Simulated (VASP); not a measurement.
Wanted: the native input for a VASP 6.6.1 run.

```
Task                   : single point
Functional             : PBE
Potentials or basis    : VASP PAW PBE potentials, release 64 (Hf_pv, Ge_d)
Cutoff                 : 500 eV
k mesh                 : 7 × 7 × 7
Occupations            : fermi-dirac, width 0.05 eV
Spin                   : no spin polarisation
Dipole correction      : no
Further INCAR settings : ALGO = Normal; EDIFF = 1e-06; NBANDS = 19
```

The structure of HfGe lies in POSCAR:

```
HfGe
1.0
    3.6195830458      0.0000000000      0.0000000000
    0.0000000000      3.6195830458      0.0000000000
    0.0000000000      0.0000000000      3.6195830458
Hf Ge
1 1
Direct
    0.0000000000      0.0000000000      0.0000000000
    0.5000000000      0.5000000000      0.5000000000
```

The input as run:

INCAR

```
SYSTEM = HfGe
PREC = Accurate
ENCUT = 500
EDIFF = 1E-6
ISMEAR = -1
SIGMA = 0.05
LREAL = .FALSE.
LASPH = .TRUE.
NELM = 120
ALGO = Normal
ISIF = 2
LWAVE = .FALSE.
LCHARG = .FALSE.
GGA = PE
NBANDS = 19
GGA_COMPAT = .FALSE.
```

KPOINTS

```
regular mesh
0
G
  7 7 7
  0 0 0
```

Potentials or basis: VASP PAW PBE potentials, release 64 (Hf_pv, Ge_d).

Launch:

```sh
$ cat potpaw_PBE.64/Hf_pv/POTCAR potpaw_PBE.64/Ge_d/POTCAR > POTCAR
$ mpirun -np 1 vasp_std > vasp.out
```

Results of the run:

- Pressure: -16.8 GPa
- Band gap on the k mesh: zero (bands 12 and 13 overlap by 1.69 eV)

Caveat: the cell stands under tension; spin-orbit coupling is left out, which moves the levels of the heavy elements.

Run time: 15 s on 1 thread of Intel Xeon 8481C, on a shared host, peak memory 0.16 GiB.
